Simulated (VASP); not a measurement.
# Hf2SnTe6 (R-3) in VASP: single point with PBE

Aim: the single point of Hf2SnTe6 with PBE.

Program: VASP 6.6.1. These are calculated values, not measurements. Logs are shortened: lines on timing, memory, paths and dates and some standing lists are left out, and cuts for length are marked.

**1. The cell of the first run**

It takes space group R-3 (No. 148, trigonal). Conventional cell: a = 7.095 Å, b = 7.095 Å, c = 21.017 Å, α = 90.00°, β = 90.00°, γ = 120.00°. Within 3.8 Å of Hf (site symmetry 3) lie 6 Te at 2.90 Å. Within 4.1 Å of Sn (site symmetry -3) lie 6 Te at 3.07 Å and 6 Hf at 4.10 Å. Te (site symmetry 1) has 2 Hf at 2.90 Å and 1 Sn at 3.07 Å within 3.8 Å.

**2. Single point, PBE**

INCAR reads:

```
PREC = Accurate ; ENCUT = 500
EDIFF = 1E-6 ; ISMEAR = -1
SIGMA = 0.15 ; LREAL = F
LASPH = T ; NELM = 120
ALGO = Normal ; ISIF = 2
LWAVE = F ; LCHARG = F
GGA = PE ; NBANDS = 45
GGA_COMPAT = F
```

KPOINTS reads:

```
Automatic mesh
0
Gamma
  6 6 6
```

POSCAR reads:

```
Hf2SnTe6
1.0
    3.5474404632      2.0481156899      7.0057105379
   -3.5474404632      2.0481156899      7.0057105379
    0.0000000000     -4.0962314292      7.0057105235
Hf Sn Te
2 1 6
Direct
    0.3333484055      0.3333484055      0.3333484055
    0.6666515945      0.6666515945      0.6666515945
    0.0000000000      0.0000000000      0.0000000000
    0.2695614404      0.5627670765      0.9158149967
    0.5627670765      0.9158149967      0.2695614404
    0.9158149967      0.2695614404      0.5627670765
    0.0841850033      0.7304385596      0.4372329235
    0.4372329235      0.0841850033      0.7304385596
    0.7304385596      0.4372329235      0.0841850033
```

Potentials or basis: VASP PAW PBE potentials, release 64 (Hf_pv, Sn_d, Te).

Started as:

```console
cat potpaw_PBE.64/Hf_pv/POTCAR potpaw_PBE.64/Sn_d/POTCAR potpaw_PBE.64/Te/POTCAR > POTCAR
mpirun -np 1 vasp_std > vasp.out
```

OUTCAR:

```text
PREC = Accurate
   ENCUT = 500
   EDIFF = 1E-6
   ISMEAR = -1
   LREAL = F
   LASPH = T
   NELM = 120
   ISIF = 2
   GGA = PE

 ion  position               nearest neighbor table
   1  0.333  0.333  0.333-   9 2.90   7 2.90   8 2.90   6 2.90   5 2.90   4 2.90
   2  0.667  0.667  0.667-   4 2.90   6 2.90   5 2.90   7 2.90   8 2.90   9 2.90
   3  0.000  0.000  0.000-   5 3.07   8 3.07   4 3.07   9 3.07   6 3.07   7 3.07
   4  0.270  0.563  0.916-   2 2.90   1 2.90   3 3.07
   5  0.563  0.916  0.270-   2 2.90   1 2.90   3 3.07
   6  0.916  0.270  0.563-   2 2.90   1 2.90   3 3.07
   7  0.084  0.730  0.437-   1 2.90   2 2.90   3 3.07
   8  0.437  0.084  0.730-   1 2.90   2 2.90   3 3.07
   9  0.730  0.437  0.084-   1 2.90   2 2.90   3 3.07

  LATTYP: Found a trigonal (rhomboedric) cell.
 ALAT       =     8.1153614744
 COS(alpha) =     0.6178406509

  Lattice vectors:

 A1 = (   3.5474404632,   2.0481156899,   7.0057105379)
 A2 = (  -3.5474404632,   2.0481156899,   7.0057105379)
 A3 = (   0.0000000000,  -4.0962314292,   7.0057105235)

Analysis of symmetry for initial positions (statically):
=====================================================================
 Subroutine PRICEL returns:
 Original cell was already a primitive cell.

 Routine SETGRP: Setting up the symmetry group for a
 trigonal (rhombohedral) supercell.

 Subroutine GETGRP returns: Found  6 space group operations
 (whereof  6 operations were pure point group operations)
 out of a pool of 12 trial point group operations.

The static configuration has the point symmetry S_6 .

Analysis of symmetry for dynamics (positions and initial velocities):
=====================================================================
 Subroutine PRICEL returns:
 Original cell was already a primitive cell.

 Routine SETGRP: Setting up the symmetry group for a
 trigonal (rhombohedral) supercell.

 Subroutine GETGRP returns: Found  6 space group operations
 (whereof  6 operations were pure point group operations)
 out of a pool of 12 trial point group operations.

The dynamic configuration has the point symmetry S_6 .

 Subroutine INISYM returns: Found  6 space group operations
 (whereof  6 operations are pure point group operations),
 and found     1 'primitive' translations

----------------------------------------------------------------------------------------

                                     Primitive cell

  volume of cell :     305.4028

  direct lattice vectors                    reciprocal lattice vectors
     3.547440463  2.048115690  7.005710538     0.140946692  0.081375611  0.047580232
    -3.547440463  2.048115690  7.005710538    -0.140946692  0.081375611  0.047580232
     0.000000000 -4.096231429  7.005710524     0.000000000 -0.162751222  0.047580232

  length of vectors
     8.115361474  8.115361474  8.115361474     0.169563671  0.169563671  0.169563671

  position of ions in fractional coordinates (direct lattice)
     0.333348405  0.333348405  0.333348405
     0.666651595  0.666651595  0.666651595
     0.000000000  0.000000000  0.000000000
     0.269561440  0.562767077  0.915814997
     0.562767077  0.915814997  0.269561440
     0.915814997  0.269561440  0.562767077
     0.084185003  0.730438560  0.437232923
     0.437232923  0.084185003  0.730438560
     0.730438560  0.437232923  0.084185003

  ion indices of the primitive-cell ions
   primitive index   ion index
                 1           1
                 2           2
                 3           3
                 4           4
                 5           5
                 6           6
                 7           7
                 8           8
                 9           9

----------------------------------------------------------------------------------------

 KPOINTS: Automatic mesh

Automatic generation of k-mesh.
 Grid dimensions read from file:
 generate k-points for:    6    6    6

 Generating k-lattice:

  Cartesian coordinates                     Fractional coordinates (reciprocal lattice)
     0.023491115  0.013562602  0.007930039     0.166666667  0.000000000  0.000000000
    -0.023491115  0.013562602  0.007930039     0.000000000  0.166666667  0.000000000
     0.000000000 -0.027125204  0.007930039     0.000000000  0.000000000  0.166666667

  Length of vectors
     0.028260612  0.028260612  0.028260612

  Shift w.r.t. Gamma in fractional coordinates (k-lattice)
     0.000000000  0.000000000  0.000000000

 Subroutine IBZKPT returns following result:
 ===========================================

 Found     40 irreducible k-points:

 Following reciprocal coordinates:
            Coordinates               Weight
  0.000000  0.000000  0.000000      1.000000
  0.166667  0.000000  0.000000      6.000000
  0.333333  0.000000 -0.000000      6.000000
  0.500000  0.000000 -0.000000      3.000000
  0.166667  0.166667  0.000000      6.000000
  0.333333  0.166667 -0.000000      6.000000
[... 16 lines left out ...]
  0.333333  0.333333  0.166667      6.000000
  0.500000  0.333333  0.166667      6.000000
 [... further k-points ...]
   k-points           NKPTS =     40   k-points in BZ     NKDIM =     40   number of bands    NBANDS=     45
   number of dos      NEDOS =    301   number of ions     NIONS =      9
   total plane-waves  NPLWV = 216000
   dimension x,y,z NGX =    60 NGY =   60 NGZ =   60
   dimension x,y,z NGXF=   120 NGYF=  120 NGZF=  120
   ions per type =               2   1   6
   NGX,Y,Z   is equivalent  to a cutoff of  12.29, 12.29, 12.29 a.u.
   NGXF,Y,Z  is equivalent  to a cutoff of  24.58, 24.58, 24.58 a.u.
 SYSTEM =  unknown system
   PREC   = accura    normal or accurate (medium, high low for compatibility)
   ISTART =      0    job   : 0-new  1-cont  2-samecut
   ICHARG =      2    charge: 1-file 2-atom 10-const
   ISPIN  =      1    spin polarized calculation?
   LNONCOLLINEAR =      F non collinear calculations
   LSORBIT =      F    spin-orbit coupling
   LASPH  =      T    aspherical Exc in radial PAW
   ENCUT  =  500.0 eV  36.75 Ry    6.06 a.u.  14.80 14.80 14.80*2*pi/ulx,y,z
   NELM   =    120;   NELMIN=  2; NELMDL= -5     # of ELM steps
   EDIFF  = 0.1E-05   stopping-criterion for ELM
   LREAL  =      F    real-space projection
   EDIFFG = 0.1E-04   stopping-criterion for IOM
   NSW    =      0    number of steps for IOM
   IBRION =     -1    ionic relax: 0-MD 1-quasi-New 2-CG
   NFREE  =      0    steps in history (QN), initial steepest desc. (CG)
   ISIF   =      2    stress and relaxation
   ISYM   =      2    0-nonsym 1-usesym 2-fastsym
   POTIM  = 0.5000    time-step for ionic-motion
   TEBEG  =    0.0;   TEEND  =   0.0 temperature during run
   PSTRESS=    0.0 pullay stress
   NELECT =      70.0000    total number of electrons
   NUPDOWN=      -1.0000    fix difference up-down
   EMIN   =  10.00;   EMAX   =-10.00  energy-range for DOS
   EFERMI =   0.00;   METHOD = LEGACY
   ISMEAR =    -1;   SIGMA  =   0.15  broadening in eV -4-tet -1-fermi 0-gaus
   EFERMI_NEDOS =   21; number of points for ismear=-14 and -15
   IALGO  =     38    algorithm
   IMIX   =      4    mixing-type and parameters
     AMIX     =   0.40;   BMIX     =  1.00
     AMIX_MAG =   1.60;   BMIX_MAG =  1.00
  volume/ion in A,a.u.               =      33.93       229.00
  Fermi-wavevector in a.u.,A,eV,Ry     =   1.001882  1.893282 13.657082  1.003767
  Thomas-Fermi vector in A             =   2.134333
   LORBIT       =      0    0 simple, 1 ext, 2 COOP (PROOUT), +10 PAW based schemes
   GGA     = PE    functional components
   LHFCALC =     F    Hartree Fock is set to
   AEXX    =    0.0000 exact exchange contribution
   IVDW    =     0    specifies the selected vdW correction
   LEPSILON=     F    determine dielectric tensor
   LRPA    =     F    only Hartree local field effects (RPA)
 non-spin polarized calculation
  energy-cutoff  :      500.00
  volume of cell :      305.40
 maximum number of plane-waves:      7801
   NGX = 29   NGY = 29   NGZ = 29

 number of electron      69.9999999 magnetization

 Free energy of the ion-electron system (eV)
  ---------------------------------------------------
  ext. energy  EPLUGINS =         0.00000000
  ---------------------------------------------------
  free energy    TOTEN  =       -47.64756802 eV

  energy without entropy =      -47.29374576  energy(sigma->0) =      -47.47065689

 E-fermi :   4.3635     XC(G=0):  -8.9694

 val. band max:        4.3374703125   @ k =  -0.1667   0.1667   0.0000
 cond. band min:       4.3666084637   @ k =  -0.3333   0.1667   0.0000
 fundamental gap:      0.0291381512
 Fermi energy:         4.3635194693

 k-point     1 :       0.0000    0.0000    0.0000
  band No.  band energies     occupation
      1     -26.9194      2.00000
      2     -26.9194      2.00000
      3     -26.8969      2.00000
      4     -26.8969      2.00000
      5     -26.8637      2.00000
      6     -26.8551      2.00000
[... 37 lines left out ...]
     44       7.4556      0.00000
     45       7.5916      0.00000

 k-point     2 :       0.1667    0.0000    0.0000
  band No.  band energies     occupation
      1     -26.9198      2.00000
      2     -26.9182      2.00000
      3     -26.8980      2.00000
      4     -26.8964      2.00000
      5     -26.8632      2.00000
      6     -26.8556      2.00000
[... 37 lines left out ...]
     44       7.6440      0.00000
     45       7.8327      0.00000

 k-point     3 :       0.3333    0.0000   -0.0000
  band No.  band energies     occupation
      1     -26.9207      2.00000
      2     -26.9155      2.00000
      3     -26.9008      2.00000
      4     -26.8955      2.00000
      5     -26.8619      2.00000
      6     -26.8569      2.00000
[... 997 lines left out ...]
     44       7.6403      0.00000
     45       7.8991      0.00000

 k-point    24 :       0.5000    0.3333    0.1667
  band No.  band energies     occupation
      1     -26.9206      2.00000
      2     -26.9160      2.00000
      3     -26.9002      2.00000
      4     -26.8956      2.00000
      5     -26.8623      2.00000
      6     -26.8565      2.00000
[... 37 lines left out ...]
     44       7.7501      0.00000
     45       7.8590      0.00000

 [... further k-points ...]

------------------------ aborting loop because EDIFF is reached ----------------------------------------

  FORCE on cell =-STRESS in cart. coord.  units (eV):
  Direction    XX          YY          ZZ          XY          YZ          ZX
  --------------------------------------------------------------------------------------
  -------------------------------------------------------------------------------------
  Total       -0.2109228     -0.2109228     -0.2307769      0.0000000      0.0000000     -0.0000000
  in kB       -1.1065248     -1.1065248     -1.2106814      0.0000001      0.0000000     -0.0000000
  external PRESSURE =      -1.1412437 kB  Pullay stress =       0.0000000 kB

 VOLUME and BASIS-vectors are now :
 -----------------------------------------------------------------------------
  energy-cutoff  :      500.00
  volume of cell :      305.40
      direct lattice vectors                 reciprocal lattice vectors
     3.547440463  2.048115690  7.005710538     0.140946692  0.081375611  0.047580232
    -3.547440463  2.048115690  7.005710538    -0.140946692  0.081375611  0.047580232
     0.000000000 -4.096231429  7.005710524     0.000000000 -0.162751222  0.047580232

 POSITION                                       TOTAL-FORCE (eV/Angst)
 -----------------------------------------------------------------------------------
      0.00000     -0.00000      7.00603         0.000000     -0.000000      0.000521
      0.00000     -0.00000     14.01110         0.000000      0.000000     -0.000521
      0.00000      0.00000      0.00000         0.000000      0.000000      0.000000
     -1.04013     -2.04669     12.24699         0.012356      0.000492      0.015626
     -1.25242      1.92412     12.24699        -0.005752     -0.010946      0.015626
      2.29255      0.12256     12.24699        -0.006604      0.010454      0.015626
     -2.29255     -0.12256      8.77014         0.006604     -0.010454     -0.015626
      1.25242     -1.92412      8.77014         0.005752      0.010946     -0.015626
      1.04013      2.04669      8.77014        -0.012356     -0.000492     -0.015626
 -----------------------------------------------------------------------------------
    total drift:                                0.000000      0.000000     -0.000000

  FREE ENERGIE OF THE ION-ELECTRON SYSTEM (eV)
  ---------------------------------------------------
  free  energy   TOTEN  =       -47.6475680220 eV

  energy  without entropy=      -47.2937457616  energy(sigma->0) =      -47.47065689
```

Run time: 9.8 min. Hardware: 1 thread of Oxide Virtual Turin-like, shared host; peak memory 0.76 GiB.

What came out:

```
Free energy            : -47.6476 eV
Pressure               : -0.1 GPa
Largest force          : 0.020 eV/Å
Band gap on the k mesh : zero (bands 35 and 36 overlap by 0.73 eV)
```

Forces on the atoms (eV/Å):
```
Hf   0.000  0.000  0.001
Hf   0.000  0.000 -0.001
Sn   0.000  0.000  0.000
Te   0.012  0.000  0.016
Te  -0.006 -0.011  0.016
Te  -0.007  0.010  0.016
Te   0.007 -0.010 -0.016
Te   0.006  0.011 -0.016
Te  -0.012  0.000 -0.016
```

Caveat: spin-orbit coupling is left out, which moves the levels of the heavy elements.

The gap in the log of VASP goes by the Fermi energy; the results here count the filled bands.